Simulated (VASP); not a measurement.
# AcAs (P6_3/mmc) in VASP: notebook

Runs on AcAs. Level: PBEsol. Tasks: relaxation of shape and atoms at fixed volume, single point.

Everything below comes from runs of VASP 6.6.1. Logs are shortened: lines on timing, memory, paths and dates and some standing lists are left out, and cuts for length are marked.

### Step 1. The cell of the first run

The structure is hexagonal, space group P6_3/mmc (No. 194). The conventional cell has a = 4.422 Å, b = 4.422 Å, c = 7.755 Å, α = 90.00°, β = 90.00°, γ = 120.00°. Within 4.2 Å of Ac (site symmetry -3m) lie 6 As at 3.21 Å and 2 Ac at 3.88 Å. Within 4.2 Å of As (site symmetry -6m2) lie 6 Ac at 3.21 Å.

### Step 2. Relaxation of shape and atoms at fixed volume, PBEsol

INCAR reads:

```
  PREC = Accurate
  ENCUT = 600
  EDIFF = 1E-6
  ISMEAR = 0
  SIGMA = 0.05
  LREAL = False
  LASPH = True
  NELM = 100
  ALGO = Normal
  ISIF = 4
  LWAVE = False
  LCHARG = False
  GGA = PS
  IBRION = 2
  NSW = 60
  EDIFFG = -0.01
```

KPOINTS reads:

```
regular mesh
0
Gamma
  8 8 4
```

POSCAR reads:

```
AcAs
1.0
    4.4220000840      0.0000000000      0.0000000000
   -2.2110000420      3.8295644083      0.0000000000
    0.0000000000      0.0000000000      7.7549103329
Ac As
2 2
Direct
    0.0000000000      0.0000000000      0.0000000000
    0.0000000000      0.0000000000      0.5000000000
    0.3333333333      0.6666666667      0.2500000000
    0.6666666667      0.3333333333      0.7500000000
```

Potentials or basis: VASP PAW PBE potentials, release 64 (Ac, As).

Command:

```
> cat potpaw_PBE.64/Ac/POTCAR potpaw_PBE.64/As/POTCAR > POTCAR
> mpirun -np 1 vasp_std > vasp.out
```

OUTCAR:

```text
PREC = Accurate
   ENCUT = 600
   EDIFF = 1E-6
   ISMEAR = 0
   LREAL = False
   LASPH = True
   NELM = 100
   ISIF = 4
   GGA = PS
   IBRION = 2
   NSW = 60
   EDIFFG = -0.01

 ion  position               nearest neighbor table
   1  0.000  0.000  0.000-   3 3.21   4 3.21   4 3.21   3 3.21   4 3.21   3 3.21
   2  0.000  0.000  0.500-   3 3.21   4 3.21   4 3.21   3 3.21   4 3.21   3 3.21
   3  0.333  0.667  0.250-   1 3.21   2 3.21   1 3.21   2 3.21   1 3.21   2 3.21
   4  0.667  0.333  0.750-   1 3.21   2 3.21   1 3.21   2 3.21   1 3.21   2 3.21

  LATTYP: Found a hexagonal cell.
 ALAT       =     4.4220000840
 C/A-ratio  =     1.7537110325

  Lattice vectors:

 A1 = (   4.4220000840,   0.0000000000,   0.0000000000)
 A2 = (  -2.2110000420,   3.8295644083,   0.0000000000)
 A3 = (   0.0000000000,   0.0000000000,   7.7549103329)

Analysis of symmetry for initial positions (statically):
=====================================================================
 Subroutine PRICEL returns:
 Original cell was already a primitive cell.

 Routine SETGRP: Setting up the symmetry group for a
 hexagonal supercell.

 Subroutine GETGRP returns: Found 24 space group operations
 (whereof 12 operations were pure point group operations)
 out of a pool of 24 trial point group operations.

The static configuration has the point symmetry D_3d.
 The point group associated with its full space group is D_6h.

Analysis of symmetry for dynamics (positions and initial velocities):
=====================================================================
 Subroutine PRICEL returns:
 Original cell was already a primitive cell.

 Routine SETGRP: Setting up the symmetry group for a
 hexagonal supercell.

 Subroutine GETGRP returns: Found 24 space group operations
 (whereof 12 operations were pure point group operations)
 out of a pool of 24 trial point group operations.

The dynamic configuration has the point symmetry D_3d.
 The point group associated with its full space group is D_6h.

 Subroutine INISYM returns: Found 24 space group operations
 (whereof 12 operations are pure point group operations),
 and found     1 'primitive' translations

----------------------------------------------------------------------------------------

                                     Primitive cell

  volume of cell :     131.3242

  direct lattice vectors                    reciprocal lattice vectors
     4.422000084  0.000000000  0.000000000     0.226142013  0.130563152  0.000000000
    -2.211000042  3.829564408  0.000000000     0.000000000  0.261126304  0.000000000
     0.000000000  0.000000000  7.754910333     0.000000000  0.000000000  0.128950556

  length of vectors
     4.422000084  4.422000084  7.754910333     0.261126304  0.261126304  0.128950556

  position of ions in fractional coordinates (direct lattice)
     0.000000000  0.000000000  0.000000000
     0.000000000  0.000000000  0.500000000
     0.333333333  0.666666667  0.250000000
     0.666666667  0.333333333  0.750000000

  ion indices of the primitive-cell ions
   primitive index   ion index
                 1           1
                 2           2
                 3           3
                 4           4

----------------------------------------------------------------------------------------

 KPOINTS: regular mesh

Automatic generation of k-mesh.
 Grid dimensions read from file:
 generate k-points for:    8    8    4

[... 59 lines left out ...]
   LSORBIT =      F    spin-orbit coupling
   LASPH  =      T    aspherical Exc in radial PAW
   ENCUT  =  600.0 eV  44.10 Ry    6.64 a.u.   8.83  8.83 15.49*2*pi/ulx,y,z
   NELM   =    100;   NELMIN=  2; NELMDL= -5     # of ELM steps
   EDIFF  = 0.1E-05   stopping-criterion for ELM
   LREAL  =      F    real-space projection
   EDIFFG = -.1E-01   stopping-criterion for IOM
   NSW    =     60    number of steps for IOM
   IBRION =      2    ionic relax: 0-MD 1-quasi-New 2-CG
   NFREE  =      1    steps in history (QN), initial steepest desc. (CG)
   ISIF   =      4    stress and relaxation
   ISYM   =      2    0-nonsym 1-usesym 2-fastsym
   POTIM  = 0.5000    time-step for ionic-motion
   TEBEG  =    0.0;   TEEND  =   0.0 temperature during run
   PSTRESS=    0.0 pullay stress
   NELECT =      32.0000    total number of electrons
   NUPDOWN=      -1.0000    fix difference up-down
   EMIN   =  10.00;   EMAX   =-10.00  energy-range for DOS
   EFERMI =   0.00;   METHOD = LEGACY
   ISMEAR =     0;   SIGMA  =   0.05  broadening in eV -4-tet -1-fermi 0-gaus
   EFERMI_NEDOS =   21; number of points for ismear=-14 and -15
   IALGO  =     38    algorithm
   IMIX   =      4    mixing-type and parameters
     AMIX     =   0.40;   BMIX     =  1.00
     AMIX_MAG =   1.60;   BMIX_MAG =  1.00
  volume/ion in A,a.u.               =      32.83       221.55
  Fermi-wavevector in a.u.,A,eV,Ry     =   1.022531  1.932304 14.225841  1.045570
  Thomas-Fermi vector in A             =   2.156215
   LORBIT       =      0    0 simple, 1 ext, 2 COOP (PROOUT), +10 PAW based schemes
   GGA     = PS    functional components
   LHFCALC =     F    Hartree Fock is set to
   AEXX    =    0.0000 exact exchange contribution
   IVDW    =     0    specifies the selected vdW correction
   LEPSILON=     F    determine dielectric tensor
   LRPA    =     F    only Hartree local field effects (RPA)
 conjugate gradient relaxation of ions
 non-spin polarized calculation
 Gauss-broadening in eV      SIGMA  =   0.05
  energy-cutoff  :      600.00
  volume of cell :      131.32
 maximum number of plane-waves:      4406
 NGX is ok and might be reduce to    36
   NGX = 17   NGY = 17   NGZ = 31

--------------------------------------- Ionic step        1  -------------------------------------------

 number of electron      32.0000001 magnetization

 Free energy of the ion-electron system (eV)
  ---------------------------------------------------
  ext. energy  EPLUGINS =         0.00000000
  ---------------------------------------------------
  free energy    TOTEN  =       -24.23258774 eV

  energy without entropy =      -24.23193823  energy(sigma->0) =      -24.23226298

------------------------ aborting loop because EDIFF is reached ----------------------------------------

  FORCE on cell =-STRESS in cart. coord.  units (eV):
  Direction    XX          YY          ZZ          XY          YZ          ZX
  --------------------------------------------------------------------------------------
  -------------------------------------------------------------------------------------
  Total       -0.0701956     -0.0701956      0.2747397      0.0000000      0.0000000      0.0000000
  in kB       -0.8563984     -0.8563984      3.3518696      0.0000000      0.0000000      0.0000000
  external PRESSURE =       0.5463576 kB  Pullay stress =       0.0000000 kB

 VOLUME and BASIS-vectors are now :
 -----------------------------------------------------------------------------
  energy-cutoff  :      600.00
  volume of cell :      131.32
      direct lattice vectors                 reciprocal lattice vectors
     4.422000084  0.000000000  0.000000000     0.226142013  0.130563152  0.000000000
    -2.211000042  3.829564408  0.000000000     0.000000000  0.261126304  0.000000000
     0.000000000  0.000000000  7.754910333     0.000000000  0.000000000  0.128950556

 POSITION                                       TOTAL-FORCE (eV/Angst)
 -----------------------------------------------------------------------------------
      0.00000      0.00000      0.00000         0.000000      0.000000      0.000000
      0.00000      0.00000      3.87746         0.000000      0.000000      0.000000
     -0.00000      2.55304      1.93873        -0.000000     -0.000000     -0.000000
      2.21100      1.27652      5.81618        -0.000000      0.000000     -0.000000
 -----------------------------------------------------------------------------------
    total drift:                               -0.000000      0.000000     -0.000000

  FREE ENERGIE OF THE ION-ELECTRON SYSTEM (eV)
  ---------------------------------------------------
  free  energy   TOTEN  =       -24.2325877362 eV

  energy  without entropy=      -24.2319382330  energy(sigma->0) =      -24.23226298

--------------------------------------- Ionic step        2  -------------------------------------------

 number of electron      32.0000000 magnetization

 Free energy of the ion-electron system (eV)
  ---------------------------------------------------
  ext. energy  EPLUGINS =         0.00000000
  ---------------------------------------------------
  free energy    TOTEN  =       -24.23310462 eV

  energy without entropy =      -24.23250328  energy(sigma->0) =      -24.23280395

 E-fermi :   4.9179     XC(G=0):  -9.6074

 val. band max:        4.9105996254   @ k =   0.0000   0.0000   0.0000
 cond. band min:       4.9258548271   @ k =   0.5000   0.0000   0.0000
 fundamental gap:      0.0152552016
 Fermi energy:         4.9179197436

 k-point     1 :       0.0000    0.0000    0.0000
  band No.  band energies     occupation
      1     -29.8947      2.00000
      2     -29.8491      2.00000
      3     -10.4662      2.00000
      4      -9.5150      2.00000
      5      -9.5150      2.00000
      6      -9.3955      2.00000
[... 541 lines left out ...]
     19       7.9069      0.00000
     20       7.9069      0.00000

 [... further k-points ...]
[... 5 lines left out ...]
  --------------------------------------------------------------------------------------
  -------------------------------------------------------------------------------------
  Total        0.0128166      0.0128166      0.0428132      0.0000000      0.0000000     -0.0000000
  in kB        0.1563647      0.1563647      0.5223285      0.0000000      0.0000000     -0.0000000
  external PRESSURE =       0.2783526 kB  Pullay stress =       0.0000000 kB

 VOLUME and BASIS-vectors are now :
 -----------------------------------------------------------------------------
  energy-cutoff  :      600.00
  volume of cell :      131.32
      direct lattice vectors                 reciprocal lattice vectors
     4.415876508  0.000000000  0.000000000     0.226455608  0.130744206 -0.000000000
    -2.207938254  3.824261236 -0.000000000     0.000000000  0.261488413  0.000000000
     0.000000000  0.000000000  7.776432996    -0.000000000  0.000000000  0.128593662

 POSITION                                       TOTAL-FORCE (eV/Angst)
 -----------------------------------------------------------------------------------
      0.00000      0.00000      0.00000         0.000000      0.000000      0.000000
      0.00000      0.00000      3.88822        -0.000000      0.000000      0.000000
     -0.00000      2.54951      1.94411        -0.000000     -0.000000     -0.000000
      2.20794      1.27475      5.83232         0.000000      0.000000      0.000000
 -----------------------------------------------------------------------------------
    total drift:                               -0.000000      0.000000     -0.000000

  FREE ENERGIE OF THE ION-ELECTRON SYSTEM (eV)
  ---------------------------------------------------
  free  energy   TOTEN  =       -24.2331046204 eV

  energy  without entropy=      -24.2325032790  energy(sigma->0) =      -24.23280395

 reached required accuracy - stopping structural energy minimisation
```

It took 2.2 min on 1 thread of Intel Xeon Platinum 8259CL at 2.50GHz (Skylake/Cascade Lake), shared host; peak memory 0.35 GiB.

What came out:

```
Free energy               : -24.2331 eV
Energy gained by relaxing : 0.1 meV/atom
Ionic steps               : 2
Pressure after relaxing   : 0.0 GPa
Band gap on the k mesh    : zero (bands 16 and 17 overlap by 0.03 eV)
```

Step by step:
| step | energy change (eV) | largest force (eV/Å) | pressure (GPa) | volume (Å³) |
| --- | --- | --- | --- | --- |
| 1 | 0.0000 | 0.0000 | 0.05 | 131.32 |
| 2 | -0.0005 | 0.0000 | 0.03 | 131.32 |

Final structure:
```
Ac As
1.0
     4.41588    0.00000    0.00000
    -2.20794    3.82426    0.00000
     0.00000    0.00000    7.77643
Ac As
2 2
Direct
  0.00000 0.00000 0.00000
  0.00000 0.00000 0.50000
  0.33333 0.66667 0.25000
  0.66667 0.33333 0.75000
```

Caveat: the PAW data sets were made with another functional, which shifts forces and pressure a little; spin-orbit coupling is left out, which moves the levels of the heavy elements.

### Step 3. Single point, PBEsol

This run uses another cell than the first one, of 35.37 Å³/atom.

INCAR reads:

```
SYSTEM = AcAs
  PREC = Accurate
  ENCUT = 520
  EDIFF = 1E-6
  ISMEAR = 0
  SIGMA = 0.05
  LREAL = .False.
  LASPH = .True.
  NELM = 100
  ALGO = Normal
  ISIF = 2
  LWAVE = .False.
  LCHARG = .True.
  GGA = PS
  LELF = .True.
  LVHAR = .True.
  NBANDS = 24
```

KPOINTS reads:

```
Automatic mesh
0
Gamma
  4 4 4
  0 0 0
```

POSCAR reads:

```
AcAs
1.0
    4.8939569784      0.0000000000      0.0000000000
   -2.4469784892      4.2382910683      0.0000000000
    0.0000000000      0.0000000000      6.8209778942
Ac As
2 2
Direct
    0.0000000000      0.0000000000      0.0000000000
    0.0000000000      0.0000000000      0.5000000000
    0.3333333333      0.6666666667      0.2500000000
    0.6666666667      0.3333333333      0.7500000000
```

Potentials or basis: VASP PAW PBE potentials, release 64 (Ac, As).

Command:

```
> cat potpaw_PBE.64/Ac/POTCAR potpaw_PBE.64/As/POTCAR > POTCAR
> mpirun -np 1 vasp_std > vasp.out
```

Wall time 50 s (1 thread of Intel Xeon Platinum 8259CL at 2.50GHz (Skylake/Cascade Lake), shared host); peak memory 0.26 GiB.

The run converged. Its results:

| Property | Result |
| --- | --- |
| Free energy | -22.7848 eV |
| Pressure | -3.4 GPa |
| Band gap on the k mesh | zero (bands 16 and 17 overlap by 0.28 eV) |

Stress tensor (GPa, compression positive):
```
-9.33  0.00  0.00
 0.00 -9.33  0.00
 0.00  0.00  8.41
```

Levels at points of the mesh, in eV from the Fermi level:
```
           k point  band 12  band 13  band 14  band 15  band 16  band 17  band 18  band 19  band 20  band 21
(0.00, 0.00, 0.00)    -1.86    -1.86    -0.25     0.10     0.10     0.63     1.22     1.22     2.44     2.74
(0.50, 0.00, 0.00)    -1.74    -1.18    -0.50    -0.27    -0.23    -0.18     2.52     3.39     3.83     4.03
(0.00, 0.00, 0.50)    -1.33    -1.09    -1.09    -1.09    -1.09     2.30     2.30     2.30     2.30     2.52
(0.50, 0.00, 0.50)    -1.91    -0.96    -0.96    -0.33    -0.33     2.11     2.11     3.38     3.38     3.81
```

Caveat: the k points lie up to 0.37 Å⁻¹ apart; the PAW data sets were made with another functional, which shifts forces and pressure a little; spin-orbit coupling is left out, which moves the levels of the heavy elements.

The gap in the log of VASP goes by the Fermi energy; the results here count the filled bands.